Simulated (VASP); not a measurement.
# V (Im-3m) in VASP: a series of runs

The runs below take V through single point, with PBEsol.

Program: VASP 6.6.1. These are calculated values, not measurements. Logs are shortened: lines on timing, memory, paths and dates and some standing lists are left out, and cuts for length are marked.

### 1 The cell of the first run

It takes space group Im-3m (No. 229, cubic). Conventional cell: a = 3.029 Å, b = 3.029 Å, c = 3.029 Å, α = 90.00°, β = 90.00°, γ = 90.00°. V (site symmetry m-3m) has 14 V at 2.62 to 3.03 Å within 3.5 Å.

### 2 Single point, PBEsol, non-collinear spin, typed start, spin-orbit coupling

Contents of INCAR:

```
ALGO = Normal
EDIFF = 1E-6
ENCUT = 500
GGA = PS
GGA_COMPAT = F
ISIF = 2
ISMEAR = -1
LASPH = T
LCHARG = T
LMAXMIX = 4
LORBIT = 11
LORBMOM = T
LREAL = F
LSORBIT = T
LVHAR = T
LWAVE = F
MAGMOM = 1.061 1.061 0
NBANDS = 24
NELM = 200
PREC = Accurate
SIGMA = 0.15
```

Contents of KPOINTS:

```
k-points
0
Gamma
  7 7 7
```

Contents of POSCAR:

```
V
1.0
   -1.5143500000      1.5143500000      1.5143500000
    1.5143500000     -1.5143500000      1.5143500000
    1.5143500000      1.5143500000     -1.5143500000
V
1
Direct
    0.0000000000      0.0000000000      0.0000000000
```

Potentials or basis: VASP PAW PBE potentials, release 64 (V_sv).

Command:

```
$ cat potpaw_PBE.64/V_sv/POTCAR > POTCAR
$ mpirun -np 1 vasp_ncl > vasp.out
```

OUTCAR:

```text
EDIFF = 1E-6
   ENCUT = 500
   GGA = PS
   ISIF = 2
   ISMEAR = -1
   LASPH = T
   LORBIT = 11
   LREAL = F
   LSORBIT = T
   NELM = 200
   PREC = Accurate

 ion  position               nearest neighbor table
   1  0.000  0.000  0.000-

  LATTYP: Found a body centered cubic cell.
 ALAT       =     3.0287000000

  Lattice vectors:

 A1 = (  -1.5143500000,   1.5143500000,   1.5143500000)
 A2 = (   1.5143500000,  -1.5143500000,   1.5143500000)
 A3 = (   1.5143500000,   1.5143500000,  -1.5143500000)

Analysis of symmetry for initial positions (statically):
=====================================================================
 Subroutine PRICEL returns:
 Original cell was already a primitive cell.

 Routine SETGRP: Setting up the symmetry group for a
 body centered cubic supercell.

 Subroutine GETGRP returns: Found 48 space group operations
 (whereof 48 operations were pure point group operations)
 out of a pool of 48 trial point group operations.

The static configuration has the point symmetry O_h .

Analysis of symmetry for dynamics (positions and initial velocities):
=====================================================================
 Subroutine PRICEL returns:
 Original cell was already a primitive cell.

 Routine SETGRP: Setting up the symmetry group for a
 body centered cubic supercell.

 Subroutine GETGRP returns: Found 48 space group operations
 (whereof 48 operations were pure point group operations)
 out of a pool of 48 trial point group operations.

The dynamic configuration has the point symmetry O_h .

Analysis of structural, dynamic, and magnetic symmetry:
=====================================================================
 Subroutine PRICEL returns:
 Original cell was already a primitive cell.

 Routine SETGRP: Setting up the symmetry group for a
 body centered cubic supercell.

 Subroutine GETGRP returns: Found  4 space group operations
 (whereof  4 operations were pure point group operations)
 out of a pool of 48 trial point group operations.

The overall configuration has the point symmetry C_2h.

 Subroutine INISYM returns: Found  4 space group operations
 (whereof  4 operations are pure point group operations),
 and found     1 'primitive' translations

----------------------------------------------------------------------------------------

                                     Primitive cell

  volume of cell :      13.8912

  direct lattice vectors                    reciprocal lattice vectors
    -1.514350000  1.514350000  1.514350000     0.000000000  0.330174662  0.330174662
     1.514350000 -1.514350000  1.514350000     0.330174662  0.000000000  0.330174662
     1.514350000  1.514350000 -1.514350000     0.330174662  0.330174662  0.000000000

  length of vectors
     2.622931140  2.622931140  2.622931140     0.466937486  0.466937486  0.466937486

  position of ions in fractional coordinates (direct lattice)
     0.000000000  0.000000000  0.000000000

  ion indices of the primitive-cell ions
   primitive index   ion index
                 1           1

----------------------------------------------------------------------------------------

 KPOINTS: k-points

Automatic generation of k-mesh.
 Grid dimensions read from file:
 generate k-points for:    7    7    7

 Generating k-lattice:

  Cartesian coordinates                     Fractional coordinates (reciprocal lattice)
     0.000000000  0.047167809  0.047167809     0.142857143  0.000000000  0.000000000
     0.047167809  0.000000000  0.047167809     0.000000000  0.142857143  0.000000000
[... 49 lines left out ...]
   PREC   = accura    normal or accurate (medium, high low for compatibility)
   ISTART =      0    job   : 0-new  1-cont  2-samecut
   ICHARG =      2    charge: 1-file 2-atom 10-const
   ISPIN  =      1    spin polarized calculation?
   LNONCOLLINEAR =      T non collinear calculations
   LSORBIT =      T    spin-orbit coupling
   LASPH  =      T    aspherical Exc in radial PAW
   ENCUT  =  500.0 eV  36.75 Ry    6.06 a.u.   4.78  4.78  4.78*2*pi/ulx,y,z
   NELM   =    200;   NELMIN=  2; NELMDL= -5     # of ELM steps
   EDIFF  = 0.1E-05   stopping-criterion for ELM
   LREAL  =      F    real-space projection
   EDIFFG = 0.1E-04   stopping-criterion for IOM
   NSW    =      0    number of steps for IOM
   IBRION =     -1    ionic relax: 0-MD 1-quasi-New 2-CG
   NFREE  =      0    steps in history (QN), initial steepest desc. (CG)
   ISIF   =      2    stress and relaxation
   ISYM   =      2    0-nonsym 1-usesym 2-fastsym
   POTIM  = 0.5000    time-step for ionic-motion
   TEBEG  =    0.0;   TEEND  =   0.0 temperature during run
   PSTRESS=    0.0 pullay stress
   NELECT =      13.0000    total number of electrons
   NUPDOWN=      -1.0000    fix difference up-down
   EMIN   =  10.00;   EMAX   =-10.00  energy-range for DOS
   EFERMI =   0.00;   METHOD = LEGACY
   ISMEAR =    -1;   SIGMA  =   0.15  broadening in eV -4-tet -1-fermi 0-gaus
   EFERMI_NEDOS =   21; number of points for ismear=-14 and -15
   IALGO  =     38    algorithm
   IMIX   =      4    mixing-type and parameters
     AMIX     =   0.40;   BMIX     =  1.00
     AMIX_MAG =   1.60;   BMIX_MAG =  1.00
  volume/ion in A,a.u.               =      13.89        93.74
  Fermi-wavevector in a.u.,A,eV,Ry     =   1.601313  3.026044 34.888125  2.564205
  Thomas-Fermi vector in A             =   2.698311
   LORBIT       =     11    0 simple, 1 ext, 2 COOP (PROOUT), +10 PAW based schemes
   GGA     = PS    functional components
   LHFCALC =     F    Hartree Fock is set to
   AEXX    =    0.0000 exact exchange contribution
   IVDW    =     0    specifies the selected vdW correction
   LEPSILON=     F    determine dielectric tensor
   LRPA    =     F    only Hartree local field effects (RPA)
  energy-cutoff  :      500.00
  volume of cell :       13.89
 maximum number of plane-waves:       740
   NGX =  9   NGY =  9   NGZ =  9

 number of electron      12.9999997 magnetization       0.0489873      0.0489873      0.0000000

 number of electron      12.9999997 magnetization      -0.0084304     -0.0084304     -0.0000000

 number of electron      12.9999997 magnetization      -0.0008204     -0.0008204      0.0000000

 number of electron      12.9999997 magnetization       0.0002794      0.0002794     -0.0000000

 Free energy of the ion-electron system (eV)
  ---------------------------------------------------
  ext. energy  EPLUGINS =         0.00000000
  ---------------------------------------------------
  free energy    TOTEN  =        -9.67698431 eV

  energy without entropy =       -9.55060039  energy(sigma->0) =       -9.61379235

 E-fermi :   9.1746     XC(G=0): -12.8894

 val. band max:        9.1376476752   @ k =   0.2857  -0.2857   0.0000
 cond. band min:       9.1913700084   @ k =  -0.2857   0.2857   0.1429
 fundamental gap:      0.0537223332
 Fermi energy:         9.1745885481

 k-point     1 :       0.0000    0.0000    0.0000
  band No.  band energies     occupation
      1     -54.3245      1.00000
      2     -54.3241      1.00000
      3     -28.3343      1.00000
      4     -28.3342      1.00000
      5     -27.4952      1.00000
      6     -27.4951      1.00000
[... 637 lines left out ...]
     23      24.4495      0.00000
     24      24.4498      0.00000

 [... further k-points ...]

------------------------ aborting loop because EDIFF is reached ----------------------------------------

  FORCE on cell =-STRESS in cart. coord.  units (eV):
  Direction    XX          YY          ZZ          XY          YZ          ZX
  --------------------------------------------------------------------------------------
  -------------------------------------------------------------------------------------
  Total       -0.9643275     -0.9643275     -0.9643406     -0.0000314     -0.0000002      0.0000002
  in kB     -111.2234494   -111.2234494   -111.2249653     -0.0036205     -0.0000288      0.0000238
  external PRESSURE =    -111.2239547 kB  Pullay stress =       0.0000000 kB

 VOLUME and BASIS-vectors are now :
 -----------------------------------------------------------------------------
  energy-cutoff  :      500.00
  volume of cell :       13.89
      direct lattice vectors                 reciprocal lattice vectors
    -1.514350000  1.514350000  1.514350000     0.000000000  0.330174662  0.330174662
     1.514350000 -1.514350000  1.514350000     0.330174662  0.000000000  0.330174662
     1.514350000  1.514350000 -1.514350000     0.330174662  0.330174662  0.000000000

 POSITION                                       TOTAL-FORCE (eV/Angst)
 -----------------------------------------------------------------------------------
      0.00000      0.00000      0.00000         0.000000      0.000000     -0.000000
 -----------------------------------------------------------------------------------
    total drift:                               -0.000000     -0.000000      0.000000

  FREE ENERGIE OF THE ION-ELECTRON SYSTEM (eV)
  ---------------------------------------------------
  free  energy   TOTEN  =        -9.6769843141 eV

  energy  without entropy=       -9.5506003934  energy(sigma->0) =       -9.61379235

 orbital moment (x)

 # of ion     p       d       tot
 ----------------------------------------
  1         0.000  -0.000  -0.000
 ----------------------------------------
            0.000  -0.000  -0.000

 orbital moment (y)

 # of ion     p       d       tot
 ----------------------------------------
  1         0.000  -0.000  -0.000
 ----------------------------------------
            0.000  -0.000  -0.000

 orbital moment (z)

 # of ion     p       d       tot
 ----------------------------------------
  1        -0.000  -0.000  -0.000
 ----------------------------------------
           -0.000  -0.000  -0.000

 Spin-Orbit-Coupling matrix elements

 Ion:    1  E_soc:     -0.0173802
 l=   1
     0.0000000    -0.0025762    -0.0025761
    -0.0025762     0.0000000    -0.0025762
    -0.0025761    -0.0025762     0.0000000
 l=   2
     0.0000000    -0.0000824     0.0000000    -0.0000824    -0.0002382
    -0.0000824     0.0000000    -0.0001786    -0.0000824    -0.0000595
     0.0000000    -0.0001786     0.0000000    -0.0001786     0.0000000
    -0.0000824    -0.0000824    -0.0001786     0.0000000    -0.0000595
    -0.0002382    -0.0000595     0.0000000    -0.0000595     0.0000000
 l=   3
     0.0000000     0.0000000     0.0000000     0.0000000     0.0000000     0.0000000     0.0000000
     0.0000000     0.0000000     0.0000000     0.0000000     0.0000000     0.0000000     0.0000000
     0.0000000     0.0000000     0.0000000     0.0000000     0.0000000     0.0000000     0.0000000
     0.0000000     0.0000000     0.0000000     0.0000000     0.0000000     0.0000000     0.0000000
     0.0000000     0.0000000     0.0000000     0.0000000     0.0000000     0.0000000     0.0000000
     0.0000000     0.0000000     0.0000000     0.0000000     0.0000000     0.0000000     0.0000000
     0.0000000     0.0000000     0.0000000     0.0000000     0.0000000     0.0000000     0.0000000

 total charge

# of ion       s       p       d       tot
------------------------------------------
    1        2.336   6.214   3.055  11.605

 magnetization (x)

# of ion       s       p       d       tot
------------------------------------------
    1        0.000   0.000   0.000   0.000

 magnetization (y)

# of ion       s       p       d       tot
------------------------------------------
    1        0.000   0.000   0.000   0.000

 magnetization (z)

# of ion       s       p       d       tot
------------------------------------------
    1        0.000  -0.000   0.000  -0.000
```

Run time: 75 s. Hardware: 1 thread of Intel Xeon (Emerald Rapids), shared host; peak memory 0.18 GiB.

Results:

```
Free energy                                           : -9.6770 eV
Pressure                                              : -11.1 GPa
Net moment                                            : 0.00 μB per cell
Valence electrons inside the program's atomic spheres : V 11.61
```

Moments on the atoms (μB; x, y, z):
```
V   0.00 0.00 0.00
```

Caveat: the k points lie up to 0.42 Å⁻¹ apart; the PAW data sets were made with another functional, which shifts forces and pressure a little.

### 3 Single point, PBEsol, non-collinear spin, typed start, spin-orbit coupling

Contents of INCAR:

```
SYSTEM = V
PREC = Accurate
ENCUT = 500
EDIFF = 1E-6
ISMEAR = -1
SIGMA = 0.15
LREAL = .FALSE.
LASPH = .TRUE.
NELM = 200
ALGO = Normal
ISIF = 2
LWAVE = .FALSE.
LCHARG = .TRUE.
LNONCOLLINEAR = .TRUE.
MAGMOM = 0 0 1.5
LORBIT = 11
LSORBIT = .TRUE.
GGA_COMPAT = .FALSE.
LORBMOM = .TRUE.
LMAXMIX = 4
GGA = PS
LVHAR = .TRUE.
NBANDS = 24
```

Contents of KPOINTS:

```
regular mesh
0
G
  7 7 7
  0 0 0
```

POSCAR is that of step 2.

Potentials or basis: VASP PAW PBE potentials, release 64 (V_sv).

Command:

```
$ cat potpaw_PBE.64/V_sv/POTCAR > POTCAR
$ mpirun -np 1 vasp_ncl > vasp.out
```

Wall time 44 s (1 thread of Intel Xeon 8481C, shared host); peak memory 0.17 GiB.

Results (log left out):

| Item | Value |
| --- | --- |
| Free energy | -9.6770 eV |
| Pressure | -11.1 GPa |
| Net moment | 0.00 μB per cell |
| Valence electrons inside the program's atomic spheres | V 11.61 |

Moments on the atoms (μB; x, y, z):
```
V   0.00 0.00 0.00
```

Caveat: the k points lie up to 0.42 Å⁻¹ apart; the PAW data sets were made with another functional, which shifts forces and pressure a little.
